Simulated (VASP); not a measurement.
# InBiO2 (P-3m1) in VASP: relaxation of cell and atoms with PBE

Aim: the relaxation of cell and atoms of InBiO2 with PBE.

All numbers are computed with VASP 6.6.1; they aren't measurements. Logs are shortened: lines on timing, memory, paths and dates and some standing lists are left out, and cuts for length are marked.

## (1) The cell of the first run

It takes space group P-3m1 (No. 164, trigonal). Conventional cell: a = 3.758 Å, b = 3.758 Å, c = 6.089 Å, α = 90.00°, β = 90.00°, γ = 120.00°. In (site symmetry -3m) has 6 O at 2.66 Å and 2 Bi at 3.04 Å within 3.5 Å. Bi (site symmetry -3m) has 6 O at 2.65 Å and 2 In at 3.04 Å within 3.5 Å. Within 3.5 Å of O (site symmetry 3m) lie 3 Bi at 2.65 Å and 3 In at 2.66 Å.

The cell was generated, and may not be a known phase.

## (2) Relaxation of cell and atoms, PBE

File INCAR:

```
SYSTEM = InBiO2
PREC     = Accurate       ! precision mode
ENCUT    = 600            ! plane-wave cutoff, eV
EDIFF    = 1E-7           ! SCF threshold, eV
ISMEAR   = 0              ! smearing method
SIGMA    = 0.15           ! smearing width, eV
LREAL    = .False.        ! projectors in reciprocal space
LASPH    = .True.         ! aspherical terms in the spheres
NELM     = 120            ! most SCF steps
ALGO     = Normal         ! electronic algorithm
ISIF     = 3              ! what is computed and relaxed
LWAVE    = .False.        ! write WAVECAR
LCHARG   = .False.        ! write CHGCAR
GGA      = PE             ! functional
IBRION   = 2              ! ionic algorithm
NSW      = 36             ! ionic steps
EDIFFG   = -0.08          ! ionic threshold
GGA_COMPAT= .False.      
NELMIN   = 4
```

File KPOINTS:

```
regular mesh
0
Gamma
  4 4 3
  0 0 0
```

File POSCAR:

```
InBiO2
1.0
    3.7579794600      0.0000000000      0.0000000000
   -1.8789897300      3.2545056800      0.0000000000
    0.0000000000      0.0000000000      6.0887956500
In Bi O
1 1 2
Direct
    0.0000000000      0.0000000000      0.0000000000
    0.0000000000      0.0000000000      0.5000000000
    0.6666666700      0.3333333300      0.7485837300
    0.3333333300      0.6666666700      0.2514162700
```

Potentials or basis: VASP PAW PBE potentials, release 64 (In_d, Bi_d, O).

The run is started by

```sh
$ cat potpaw_PBE.64/In_d/POTCAR potpaw_PBE.64/Bi_d/POTCAR potpaw_PBE.64/O/POTCAR > POTCAR
$ mpirun -np 1 vasp_std > vasp.out
```

OUTCAR:

```text
SYSTEM = InBiO2
   PREC = Accurate
   ENCUT = 600
   EDIFF = 1E-7
   ISMEAR = 0
   LREAL = .False.
   LASPH = .True.
   NELM = 120
   ISIF = 3
   GGA = PE
   IBRION = 2
   NSW = 36
   EDIFFG = -0.08
   NELMIN = 4

 ion  position               nearest neighbor table
   1  0.000  0.000  0.000-   3 2.66   4 2.66   3 2.66   4 2.66   3 2.66   4 2.66   2 3.04   2 3.04

   2  0.000  0.000  0.500-   3 2.65   4 2.65   3 2.65   4 2.65   3 2.65   4 2.65   1 3.04   1 3.04

   3  0.667  0.333  0.749-   2 2.65   2 2.65   2 2.65   1 2.66   1 2.66   1 2.66
   4  0.333  0.667  0.251-   2 2.65   2 2.65   2 2.65   1 2.66   1 2.66   1 2.66

  LATTYP: Found a hexagonal cell.
 ALAT       =     3.7579794600
 C/A-ratio  =     1.6202312213

  Lattice vectors:

 A1 = (   3.7579794600,   0.0000000000,   0.0000000000)
 A2 = (  -1.8789897300,   3.2545056800,   0.0000000000)
 A3 = (   0.0000000000,   0.0000000000,   6.0887956500)

Analysis of symmetry for initial positions (statically):
=====================================================================
 Subroutine PRICEL returns:
 Original cell was already a primitive cell.

 Routine SETGRP: Setting up the symmetry group for a
 hexagonal supercell.

 Subroutine GETGRP returns: Found 12 space group operations
 (whereof 12 operations were pure point group operations)
 out of a pool of 24 trial point group operations.

The static configuration has the point symmetry D_3d.

Analysis of symmetry for dynamics (positions and initial velocities):
=====================================================================
 Subroutine PRICEL returns:
 Original cell was already a primitive cell.

 Routine SETGRP: Setting up the symmetry group for a
 hexagonal supercell.

 Subroutine GETGRP returns: Found 12 space group operations
 (whereof 12 operations were pure point group operations)
 out of a pool of 24 trial point group operations.

The dynamic configuration has the point symmetry D_3d.

 Subroutine INISYM returns: Found 12 space group operations
 (whereof 12 operations are pure point group operations),
 and found     1 'primitive' translations

----------------------------------------------------------------------------------------

                                     Primitive cell

  volume of cell :      74.4682

  direct lattice vectors                    reciprocal lattice vectors
     3.757979460  0.000000000  0.000000000     0.266100443  0.153633163  0.000000000
    -1.878989730  3.254505680  0.000000000     0.000000000  0.307266325  0.000000000
     0.000000000  0.000000000  6.088795650     0.000000000  0.000000000  0.164236092

[... 76 lines left out ...]
   NFREE  =      1    steps in history (QN), initial steepest desc. (CG)
   ISIF   =      3    stress and relaxation
   ISYM   =      2    0-nonsym 1-usesym 2-fastsym
   POTIM  = 0.5000    time-step for ionic-motion
   TEBEG  =    0.0;   TEEND  =   0.0 temperature during run
   PSTRESS=    0.0 pullay stress
   NELECT =      40.0000    total number of electrons
   NUPDOWN=      -1.0000    fix difference up-down
   EMIN   =  10.00;   EMAX   =-10.00  energy-range for DOS
   EFERMI =   0.00;   METHOD = LEGACY
   ISMEAR =     0;   SIGMA  =   0.15  broadening in eV -4-tet -1-fermi 0-gaus
   EFERMI_NEDOS =   21; number of points for ismear=-14 and -15
   IALGO  =     38    algorithm
   IMIX   =      4    mixing-type and parameters
     AMIX     =   0.40;   BMIX     =  1.00
     AMIX_MAG =   1.60;   BMIX_MAG =  1.00
  volume/ion in A,a.u.               =      18.62       125.63
  Fermi-wavevector in a.u.,A,eV,Ry     =   1.330775  2.514800 24.095393  1.770961
  Thomas-Fermi vector in A             =   2.459836
   LORBIT       =      0    0 simple, 1 ext, 2 COOP (PROOUT), +10 PAW based schemes
   GGA     = PE    functional components
   LHFCALC =     F    Hartree Fock is set to
   AEXX    =    0.0000 exact exchange contribution
   IVDW    =     0    specifies the selected vdW correction
   LEPSILON=     F    determine dielectric tensor
   LRPA    =     F    only Hartree local field effects (RPA)
 conjugate gradient relaxation of ions
 non-spin polarized calculation
 Gauss-broadening in eV      SIGMA  =   0.15
  energy-cutoff  :      600.00
  volume of cell :       74.47
 maximum number of plane-waves:      2539
   NGX = 15   NGY = 15   NGZ = 25

--------------------------------------- Ionic step        1  -------------------------------------------

 number of electron      39.9999990 magnetization

 Free energy of the ion-electron system (eV)
  ---------------------------------------------------
  ext. energy  EPLUGINS =         0.00000000
  ---------------------------------------------------
  free energy    TOTEN  =       -18.89575634 eV

  energy without entropy =      -18.88516040  energy(sigma->0) =      -18.89045837

------------------------ aborting loop because EDIFF is reached ----------------------------------------

  FORCE on cell =-STRESS in cart. coord.  units (eV):
  Direction    XX          YY          ZZ          XY          YZ          ZX
  --------------------------------------------------------------------------------------
  -------------------------------------------------------------------------------------
  Total       -3.2934938     -3.2934938     -0.5223977      0.0000000      0.0000000      0.0000000
  in kB      -70.8592573    -70.8592573    -11.2393455      0.0000000      0.0000000      0.0000000
  external PRESSURE =     -50.9859534 kB  Pullay stress =       0.0000000 kB
[... 95 lines left out ...]
  FREE ENERGIE OF THE ION-ELECTRON SYSTEM (eV)
  ---------------------------------------------------
  free  energy   TOTEN  =       -19.1085523998 eV

  energy  without entropy=      -19.1011546086  energy(sigma->0) =      -19.10485350

[... ionic steps 4 to 9 ...]

--------------------------------------- Ionic step       10  -------------------------------------------

 number of electron      39.9999997 magnetization

------------------------ aborting loop because EDIFF is reached ----------------------------------------
[... 71 lines left out ...]
--------------------------------------- Ionic step       12  -------------------------------------------

 number of electron      40.0000001 magnetization

 Free energy of the ion-electron system (eV)
  ---------------------------------------------------
  ext. energy  EPLUGINS =         0.00000000
  ---------------------------------------------------
  free energy    TOTEN  =       -19.48160487 eV

  energy without entropy =      -19.47444766  energy(sigma->0) =      -19.47802626

 E-fermi :   6.1152     XC(G=0): -10.2920

 val. band max:        5.9998501218   @ k =   0.0000   0.0000   0.0000
 cond. band min:       6.2362816898   @ k =   0.5000  -0.0000   0.0000
 fundamental gap:      0.2364315680
 Fermi energy:         6.1151688810

 k-point     1 :       0.0000    0.0000    0.0000
  band No.  band energies     occupation
      1     -16.7196      2.00000
      2     -16.6656      2.00000
      3     -16.6656      2.00000
      4     -16.5916      2.00000
      5     -16.5916      2.00000
      6     -12.0590      2.00000
[... 263 lines left out ...]
  FREE ENERGIE OF THE ION-ELECTRON SYSTEM (eV)
  ---------------------------------------------------
  free  energy   TOTEN  =       -19.4816048658 eV

  energy  without entropy=      -19.4744476566  energy(sigma->0) =      -19.47802626

 reached required accuracy - stopping structural energy minimisation
```

OSZICAR:

```text
N       E                     dE             d eps       ncg     rms          rms(c)
DAV:   1     0.454377945410E+03    0.45438E+03   -0.22555E+04   432   0.232E+03
DAV:   2     0.372221061136E+02   -0.41716E+03   -0.40964E+03   472   0.574E+02
DAV:   3    -0.207163182068E+02   -0.57938E+02   -0.57135E+02   544   0.205E+02
[... 141 lines left out ...]
DAV:   4    -0.194816251312E+02    0.30679E-03   -0.13639E-03   568   0.434E-01    0.364E-02
DAV:   5    -0.194816107498E+02    0.14381E-04   -0.11581E-04   536   0.991E-02    0.165E-02
DAV:   6    -0.194816057265E+02    0.50234E-05   -0.13305E-05   712   0.374E-02    0.750E-03
DAV:   7    -0.194816048440E+02    0.88241E-06   -0.23685E-06   600   0.134E-02    0.241E-03
DAV:   8    -0.194816048658E+02   -0.21736E-07   -0.14713E-07   320   0.405E-03
  12 F= -.19481605E+02 E0= -.19478026E+02  d E =-.132291E-02
```

It took 5.5 min on 1 thread of Intel Xeon (Emerald Rapids), shared host; peak memory 0.22 GiB.

What came out:

```yaml
Free_energy: -19.4816 eV
Relaxed_volume: 18.35 Å³/atom
Relaxed_cell: a = 3.563 Å, b = 3.563 Å, c = 6.677 Å, α = 90.00°, β = 90.00°, γ = 120.00°
Space_group_after_relaxing_to_0.1_Å: P-3m1 (No. 164)
Energy_gained_by_relaxing: 146.5 meV/atom
Ionic_steps: 12
Pressure_after_relaxing: 0.2 GPa
Largest_force_after_relaxing: 0.034 eV/Å
Band_gap_on_the_k_mesh: 0.24 eV (least direct gap 0.27 eV)
```

Forces on the atoms (eV/Å):
```
In   0.000  0.000  0.000
Bi   0.000  0.000  0.000
O    0.000  0.000 -0.034
O    0.000  0.000  0.034
```

The path:
| step | energy change (eV) | largest force (eV/Å) | pressure (GPa) | volume (Å³) |
| --- | --- | --- | --- | --- |
| 1 | 0.0000 | 1.0110 | -5.10 | 74.47 |
| 2 | -0.2110 | 0.7270 | 2.58 | 68.24 |
| 3 | -0.2128 | 0.6888 | 3.53 | 67.65 |
| 4 | -0.3733 | 0.5625 | 2.80 | 68.27 |
| 5 | -0.4748 | 0.0281 | 4.09 | 69.48 |
| 6 | -0.5063 | 0.2220 | 3.27 | 69.17 |
| 7 | -0.5400 | 0.5217 | -2.39 | 74.38 |
| 8 | -0.5475 | 0.4455 | -0.83 | 72.76 |
| 9 | -0.5792 | 0.2277 | -0.58 | 73.49 |
| 10 | -0.5845 | 0.0872 | -0.47 | 73.92 |
| 11 | -0.5852 | 0.0024 | 0.67 | 73.03 |
| 12 | -0.5858 | 0.0345 | 0.20 | 73.39 |

Final structure:
```
In Bi O
1.0
     3.56270    0.00000    0.00000
    -1.78135    3.08538    0.00000
     0.00000    0.00000    6.67672
In Bi O
1 1 2
Direct
  0.00000 0.00000 0.00000
  0.00000 0.00000 0.50000
  0.66667 0.33333 0.69929
  0.33333 0.66667 0.30071
```

Caveat: the k points lie up to 0.51 Å⁻¹ apart in the final cell; spin-orbit coupling is left out, which moves the levels of the heavy elements; the relaxation stopped at a loose force limit of 0.08 eV/Å, so its end isn't a converged minimum. A k mesh can miss the band edges.
